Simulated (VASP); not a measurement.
Runs of VASP 6.6.1 on Ga. The structure is that of space group Pm-3m (No. 221), or close to it. The cells are those of the table. This isn't the form of Ga at room conditions, which is orthorhombic.

| task | cell | cutoff (eV) | gap on the mesh (eV) | pressure (GPa) |
| --- | --- | --- | --- | --- |
| electric field gradients | a = 2.753 Å, 1 atom | 400 | none | (b) |
| electric field gradients | a = 2.681 Å, 1 atom | 400 | none | 1.8 |
| electric field gradients | a = 2.718 Å, 1 atom | 400 | none | (a) |
| single point | a = 2.718 Å, 1 atom | 500 | none | 0.0 |
| electric field gradients | a = 2.699 Å, 1 atom | 400 | none | 0.7 |

Alike in all rows: level PBE; potentials or basis VASP PAW PBE potentials, release 64 (Ga_d); no spin polarisation; k mesh 16 × 16 × 16; smearing fermi-dirac 0.08 eV.

Q: Fill in the values left out.

A: (a) -0.3; (b) -1.9.

A k mesh can miss the band edges, and the runs leave out spin-orbit coupling on Ga.

A gap of «none» marks levels without a gap at the run's occupations.

Run times: 5 timed runs behind this took 17 to 29 s of wall time each (median 22 s), on one MPI rank of various AMD EPYC and Intel Xeon processors. Of these: PBE single point, 29 s. Launch command: `mpirun -np 1 vasp_std > vasp.out`. The hosts were shared with other jobs, which can slow a run.
